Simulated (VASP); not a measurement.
# HfN (P6_3/mmc) in VASP: further runs, part 2 of 2

VASP 6.6.1. Earlier steps stand in the parts before.

## Step 4: Single point, r2SCAN

This run uses another cell than the first one, of 11.70 Å³/atom.

The input, POSCAR:

```
HfN
1.0
    3.1518874828      0.0000000000      0.0000000000
   -1.5759437414      2.7296146300      0.0000000000
    0.0000000000      0.0000000000      5.4381751794
Hf N
2 2
Direct
    0.6666666667      0.3333333333      0.7500000000
    0.3333333333      0.6666666667      0.2500000000
    0.0000000000      0.0000000000      0.0000000000
    0.0000000000      0.0000000000      0.5000000000
```

The input, INCAR.step1:

```
SYSTEM = HfN
  PREC = Accurate
  ENCUT = 520
  ISMEAR = 0
  SIGMA = 0.1
  LREAL = .FALSE.
  LASPH = .TRUE.
  NELM = 100
  NBANDS = 23
  GGA = PE
  ALGO = Normal
  EDIFF = 1E-4
  LWAVE = .TRUE.
  LCHARG = .FALSE.
```

The input, INCAR.step2:

```
SYSTEM = HfN
  PREC = Accurate
  ENCUT = 520
  EDIFF = 1E-6
  ISMEAR = 0
  SIGMA = 0.1
  LREAL = .FALSE.
  LASPH = .TRUE.
  NELM = 100
  ALGO = Normal
  ISIF = 2
  LWAVE = .FALSE.
  LCHARG = .TRUE.
  METAGGA = R2SCAN
  LMIXTAU = .TRUE.
  LELF = .TRUE.
  LVHAR = .TRUE.
  NBANDS = 23
  ISTART = 1
```

The input, KPOINTS:

```
regular mesh
0
G
  18 18 8
  0 0 0
```

Potentials or basis: VASP PAW PBE potentials, release 64 (Hf_pv, N).

Run with:

```
cat potpaw_PBE.64/Hf_pv/POTCAR potpaw_PBE.64/N/POTCAR > POTCAR
cp INCAR.step1 INCAR
mpirun -np 1 vasp_std > vasp.out
cp INCAR.step2 INCAR
mpirun -np 1 vasp_std > vasp.out
```

OUTCAR:

```text
SYSTEM = HfN
   PREC = Accurate
   ENCUT = 520
   EDIFF = 1E-6
   ISMEAR = 0
   LREAL = .FALSE.
   LASPH = .TRUE.
   NELM = 100
   ISIF = 2
   METAGGA = R2SCAN
   ISTART = 1

 ion  position               nearest neighbor table
   1  0.667  0.333  0.750-   3 2.27   4 2.27   3 2.27   4 2.27   3 2.27   4 2.27   2 3.27   2 3.27
                             2 3.27   2 3.27   2 3.27   2 3.27
   2  0.333  0.667  0.250-   3 2.27   4 2.27   3 2.27   4 2.27   3 2.27   4 2.27   1 3.27   1 3.27
                             1 3.27   1 3.27   1 3.27   1 3.27
   3  0.000  0.000  0.000-   1 2.27   2 2.27   1 2.27   2 2.27   1 2.27   2 2.27
   4  0.000  0.000  0.500-   1 2.27   2 2.27   1 2.27   2 2.27   1 2.27   2 2.27

  LATTYP: Found a hexagonal cell.
 ALAT       =     3.1518874828
 C/A-ratio  =     1.7253709750

  Lattice vectors:

 A1 = (   3.1518874828,   0.0000000000,   0.0000000000)
 A2 = (  -1.5759437414,   2.7296146300,   0.0000000000)
 A3 = (   0.0000000000,   0.0000000000,   5.4381751794)

Analysis of symmetry for initial positions (statically):
=====================================================================
 Subroutine PRICEL returns:
 Original cell was already a primitive cell.
[... 172 lines left out ...]
  ---------------------------------------------------
  free energy    TOTEN  =      -116.40131730 eV

  energy without entropy =     -116.39886287  energy(sigma->0) =     -116.40009008

 E-fermi :   7.8218     XC(G=0): -13.5204

 val. band max:        7.7749537360   @ k =   0.3889   0.1667   0.5000
 cond. band min:       7.8245532090   @ k =   0.2222  -0.0000   0.5000
 fundamental gap:      0.0495994731
 Fermi energy:         7.8218078819

 k-point     1 :       0.0000    0.0000    0.0000
  band No.  band energies     occupation
      1     -25.2001      2.00000
      2     -24.3829      2.00000
      3     -24.2705      2.00000
      4     -24.2705      2.00000
      5     -24.2160      2.00000
      6     -24.2160      2.00000
[... 613 lines left out ...]
     22      14.2101      0.00000
     23      15.3074      0.00000

 [... further k-points ...]
[... 5 lines left out ...]
  --------------------------------------------------------------------------------------
  -------------------------------------------------------------------------------------
  Total       -1.3419585     -1.3419585     -1.2997851      0.0000000      0.0000000     -0.0000000
  in kB      -45.9541181    -45.9541181    -44.5099284      0.0000000      0.0000000     -0.0000000
  external PRESSURE =     -45.4727215 kB  Pullay stress =       0.0000000 kB

 VOLUME and BASIS-vectors are now :
 -----------------------------------------------------------------------------
  energy-cutoff  :      520.00
  volume of cell :       46.79
      direct lattice vectors                 reciprocal lattice vectors
     3.151887483  0.000000000  0.000000000     0.317270209  0.183176040  0.000000000
    -1.575943741  2.729614630  0.000000000     0.000000000  0.366352081  0.000000000
     0.000000000  0.000000000  5.438175179     0.000000000  0.000000000  0.183885213

 POSITION                                       TOTAL-FORCE (eV/Angst)
 -----------------------------------------------------------------------------------
      1.57594      0.90987      4.07863        -0.000000      0.000000      0.000000
     -0.00000      1.81974      1.35954         0.000000     -0.000000      0.000000
      0.00000      0.00000      0.00000        -0.000000      0.000000     -0.000000
      0.00000      0.00000      2.71909        -0.000000      0.000000     -0.000000
 -----------------------------------------------------------------------------------
    total drift:                               -0.000000      0.000000     -0.000000

  FREE ENERGIE OF THE ION-ELECTRON SYSTEM (eV)
  ---------------------------------------------------
  free  energy   TOTEN  =      -116.4013172961 eV

  energy  without entropy=     -116.3988628730  energy(sigma->0) =     -116.40009008
```

Wall time 3.8 min (1 thread of Intel Xeon 6975P-C (Granite Rapids), shared host); peak memory 0.29 GiB.

Results:

```
Free energy            : -116.4013 eV
Pressure               : -4.5 GPa
Band gap on the k mesh : zero (bands 15 and 16 overlap by 2.42 eV)
```

Levels at points of the mesh, in eV from the Fermi level:
| k point | band 12 | band 13 | band 14 | band 15 | band 16 | band 17 | band 18 | band 19 |
| --- | --- | --- | --- | --- | --- | --- | --- | --- |
| (0.00, 0.00, 0.00) | -3.86 | -3.86 | -1.97 | -0.41 | 0.87 | 0.87 | 1.10 | 2.02 |
| (0.50, 0.00, 0.00) | -5.72 | -3.57 | -2.84 | -2.68 | 2.45 | 2.88 | 4.56 | 4.73 |
| (0.00, 0.00, 0.50) | -4.63 | -4.63 | -4.63 | 1.96 | 1.96 | 3.04 | 3.04 | 3.04 |
| (0.50, 0.00, 0.50) | -5.67 | -4.75 | -4.75 | -0.34 | -0.34 | 4.84 | 4.84 | 4.90 |

Caveat: the cell stands under tension; the PAW data sets were made with another functional, which shifts forces and pressure a little; spin-orbit coupling is left out, which moves the levels of the heavy elements.

## Step 5: Overview

| cell | gap on the mesh (eV) | pressure (GPa) |
| --- | --- | --- |
| a = 3.137, b = 3.137, c = 5.412 Å, angles 90.0, 90.0, 120.0°, 4 atoms | none | -0.6 |
| a = 3.144, b = 3.144, c = 5.425 Å, angles 90.0, 90.0, 120.0°, 4 atoms | none | -2.6 |
| a = 3.152, b = 3.152, c = 5.438 Å, angles 90.0, 90.0, 120.0°, 4 atoms | none | -4.5 |

Alike in all rows: task single point; level r2SCAN; potentials or basis VASP PAW PBE potentials, release 64 (Hf_pv, N); no spin polarisation; k mesh 18 × 18 × 8; cutoff (eV) 520; smearing gaussian 0.1 eV.

Caveats: the PAW data sets were made with another functional, which shifts forces and pressure a little; spin-orbit coupling is left out, which moves the levels of the heavy elements; the cell stands under tension (at least some runs).

Total energies depend on the potentials used, so only differences within one code and one set of settings carry meaning.

The gap in the log of VASP goes by the Fermi energy; the results here count the filled bands.